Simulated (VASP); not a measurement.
# Cs2Ta (Fd-3m) in VASP: a series of runs, part 2 of 2

VASP 6.6.1. Earlier steps stand in the parts before.

## (3) Single point, PBE

This run uses another cell than the first one, of 39.19 Å³/atom.

Input file INCAR:

```
SYSTEM = Cs2Ta
PREC = Accurate
ENCUT = 520
EDIFF = 1E-6
ISMEAR = 0
SIGMA = 0.1
LREAL = .False.
LASPH = .True.
NELM = 60
ALGO = Fast
ISIF = 2
LWAVE = .False.
LCHARG = .False.
GGA = PE
NBANDS = 38
```

Input file KPOINTS:

```
regular mesh
0
Gamma
  8 8 8
  0 0 0
```

Input file POSCAR:

```
Cs2Ta
1.0
    0.0000000000      4.8987137168      4.8987137168
    4.8987137168      0.0000000000      4.8987137168
    4.8987137168      4.8987137168      0.0000000000
Cs Ta
4 2
Direct
    0.6250000000      0.6250000000      0.6250000000
    0.1250000000      0.6250000000      0.6250000000
    0.6250000000      0.6250000000      0.1250000000
    0.6250000000      0.1250000000      0.6250000000
    0.0000000000      0.0000000000      0.0000000000
    0.2500000000      0.2500000000      0.2500000000
```

Potentials or basis: VASP PAW PBE potentials, release 64 (Cs_sv, Ta_pv).

Started as:

```
cat potpaw_PBE.64/Cs_sv/POTCAR potpaw_PBE.64/Ta_pv/POTCAR > POTCAR
mpirun -np 1 vasp_std > vasp.out
```

It took 17 min on 1 thread of Intel Xeon 8259CL, shared host; peak memory 0.49 GiB.

It converged, with:

```
Free energy            : -12.9536 eV
Pressure               : 0.2 GPa
Band gap on the k mesh : zero (bands 29 and 30 overlap by 0.36 eV)
```

Levels at points of the mesh, in eV from the Fermi level:
| k point | band 27 | band 28 | band 29 | band 30 | band 31 | band 32 |
| --- | --- | --- | --- | --- | --- | --- |
| (0.00, 0.00, 0.00) | -0.55 | -0.24 | -0.24 | -0.24 | -0.15 | 0.05 |
| (0.50, 0.00, 0.00) | -0.30 | -0.22 | -0.22 | 0.05 | 0.05 | 0.50 |
| (0.50, 0.50, 0.00) | -0.47 | -0.47 | 0.06 | 0.06 | 0.20 | 0.20 |

Caveat: spin-orbit coupling is left out, which moves the levels of the heavy elements.

## (4) Single point, PBE

This run uses another cell than the first one, of 39.19 Å³/atom.

Input file INCAR:

```
PREC = Accurate ; ENCUT = 520
EDIFF = 1E-6 ; ISMEAR = 0
SIGMA = 0.1 ; LREAL = F
LASPH = T ; NELM = 80
ALGO = Fast ; ISIF = 2
LWAVE = F ; LCHARG = T
GGA = PE ; LELF = T
LVHAR = T ; NBANDS = 38
```

Input file KPOINTS:

```
regular mesh
0
Gamma
  8 8 8
```

POSCAR is that of step 3.

Started as:

```
cat potpaw_PBE.64/Cs_sv/POTCAR potpaw_PBE.64/Ta_pv/POTCAR > POTCAR
mpirun -np 1 vasp_std > vasp.out
```

Wall time 15 min (1 thread of Intel Xeon 8259CL, shared host); peak memory 0.49 GiB.

The run converged. Its results:

| Item | Value |
| --- | --- |
| Free energy | -12.9536 eV |
| Pressure | 0.2 GPa |
| Band gap on the k mesh | zero (bands 29 and 30 overlap by 0.36 eV) |

Levels at points of the mesh, in eV from the Fermi level:
```csv
k point,band 25,band 26,band 27,band 28,band 29,band 30,band 31,band 32,band 33,band 34
"(0.00, 0.00, 0.00)",-0.69,-0.69,-0.55,-0.24,-0.24,-0.24,-0.15,0.05,0.05,0.47
"(0.50, 0.00, 0.00)",-0.67,-0.30,-0.30,-0.22,-0.22,0.05,0.05,0.50,0.53,0.53
"(0.50, 0.50, 0.00)",-0.70,-0.70,-0.47,-0.47,0.06,0.06,0.20,0.20,0.68,0.68
```

Caveat: spin-orbit coupling is left out, which moves the levels of the heavy elements.

## (5) Single point, PBE

This run uses another cell than the first one, of 39.19 Å³/atom.

Input file INCAR:

```
SYSTEM = Cs2Ta
  ALGO = Normal
  EDIFF = 1E-6
  ENCUT = 500
  GGA = PE
  GGA_COMPAT = .False.
  ISIF = 2
  ISMEAR = 0
  LASPH = .True.
  LCHARG = .True.
  LELF = .True.
  LREAL = .False.
  LVHAR = .True.
  LWAVE = .False.
  NBANDS = 38
  NELM = 120
  PREC = Accurate
  SIGMA = 0.1
```

Input file KPOINTS:

```
k-points
0
Gamma
  4 4 4
  0 0 0
```

POSCAR is that of step 4.

Potentials or basis: VASP PAW PBE potentials, release 64 (Cs_sv, Ta_pv).

Started as:

```
cat potpaw_PBE.64/Cs_sv/POTCAR potpaw_PBE.64/Ta_pv/POTCAR > POTCAR
mpirun -np 1 vasp_std > vasp.out
```

OUTCAR:

```text
SYSTEM = Cs2Ta
   EDIFF = 1E-6
   ENCUT = 500
   GGA = PE
   ISIF = 2
   ISMEAR = 0
   LASPH = .True.
   LREAL = .False.
   NELM = 120
   PREC = Accurate

 ion  position               nearest neighbor table
   1  0.625  0.625  0.625-
   2  0.125  0.625  0.625-
   3  0.625  0.625  0.125-
   4  0.625  0.125  0.625-
   5  0.000  0.000  0.000-
   6  0.250  0.250  0.250-

  LATTYP: Found a face centered cubic cell.
 ALAT       =     9.7974274336

  Lattice vectors:

 A1 = (   0.0000000000,   4.8987137168,   4.8987137168)
 A2 = (   4.8987137168,   0.0000000000,   4.8987137168)
 A3 = (   4.8987137168,   4.8987137168,   0.0000000000)

Analysis of symmetry for initial positions (statically):
=====================================================================
 Subroutine PRICEL returns:
 Original cell was already a primitive cell.

 Routine SETGRP: Setting up the symmetry group for a
 face centered cubic supercell.

[... 157 lines left out ...]

  energy without entropy =      -12.85800096  energy(sigma->0) =      -12.89484452

 E-fermi :   3.3274     XC(G=0):  -9.0422

 val. band max:        3.2558068379   @ k =   0.2500   0.0000   0.0000
 cond. band min:       3.3509348749   @ k =   0.2500   0.2500   0.0000
 fundamental gap:      0.0951280370
 Fermi energy:         3.3274066572

 k-point     1 :       0.0000    0.0000    0.0000
  band No.  band energies     occupation
      1     -31.9828      2.00000
      2     -31.9828      2.00000
      3     -31.9828      2.00000
      4     -31.9781      2.00000
      5     -31.9781      2.00000
      6     -31.9781      2.00000
[... 317 lines left out ...]
     37       5.2139      0.00000
     38       5.2139      0.00000

------------------------ aborting loop because EDIFF is reached ----------------------------------------

  FORCE on cell =-STRESS in cart. coord.  units (eV):
  Direction    XX          YY          ZZ          XY          YZ          ZX
  --------------------------------------------------------------------------------------
  -------------------------------------------------------------------------------------
  Total        0.2087160      0.2087160      0.2087160     -0.0000000      0.0000000     -0.0000000
  in kB        1.4222963      1.4222963      1.4222963     -0.0000000      0.0000000     -0.0000000
  external PRESSURE =       1.4222963 kB  Pullay stress =       0.0000000 kB

 VOLUME and BASIS-vectors are now :
 -----------------------------------------------------------------------------
  energy-cutoff  :      500.00
  volume of cell :      235.11
      direct lattice vectors                 reciprocal lattice vectors
     0.000000000  4.898713717  4.898713717    -0.102067610  0.102067610  0.102067610
     4.898713717  0.000000000  4.898713717     0.102067610 -0.102067610  0.102067610
     4.898713717  4.898713717  0.000000000     0.102067610  0.102067610 -0.102067610

 POSITION                                       TOTAL-FORCE (eV/Angst)
 -----------------------------------------------------------------------------------
      6.12339      6.12339      6.12339        -0.000000     -0.000000     -0.000000
      6.12339      3.67404      3.67404        -0.000000     -0.000000     -0.000000
      3.67404      3.67404      6.12339        -0.000000     -0.000000     -0.000000
      3.67404      6.12339      3.67404        -0.000000     -0.000000     -0.000000
      0.00000      0.00000      0.00000         0.000000      0.000000      0.000000
      2.44936      2.44936      2.44936        -0.000000     -0.000000      0.000000
 -----------------------------------------------------------------------------------
    total drift:                               -0.000000      0.000000      0.000000

  FREE ENERGIE OF THE ION-ELECTRON SYSTEM (eV)
  ---------------------------------------------------
  free  energy   TOTEN  =       -12.9316880734 eV

  energy  without entropy=      -12.8580009616  energy(sigma->0) =      -12.89484452
```

Run time: 3.6 min. Hardware: 1 thread of Intel Xeon (Emerald Rapids), shared host; peak memory 0.4 GiB.

What came out:

```
Free energy            : -12.9317 eV
Pressure               : 0.1 GPa
Band gap on the k mesh : zero (bands 29 and 30 overlap by 0.30 eV)
```

Caveat: spin-orbit coupling is left out, which moves the levels of the heavy elements.

## (6) Summary

```tsv
cell	k mesh	cutoff (eV)	gap on the mesh (eV)	pressure (GPa)
a = 6.746 Å, angles 60.0°, 6 atoms	4 × 4 × 4	520	none	1.5
a = 6.928 Å, angles 60.0°, 6 atoms	8 × 8 × 8	520	none	0.2
a = 6.928 Å, angles 60.0°, 6 atoms	4 × 4 × 4	500	none	0.1
```

Alike in all rows: task single point; level PBE; potentials or basis VASP PAW PBE potentials, release 64 (Cs_sv, Ta_pv); no spin polarisation; smearing gaussian 0.1 eV.

Caveats: spin-orbit coupling is left out, which moves the levels of the heavy elements.

Absolute energies hang on the potentials; compare differences alone.

The gap in the log of VASP goes by the Fermi energy; the results here count the filled bands.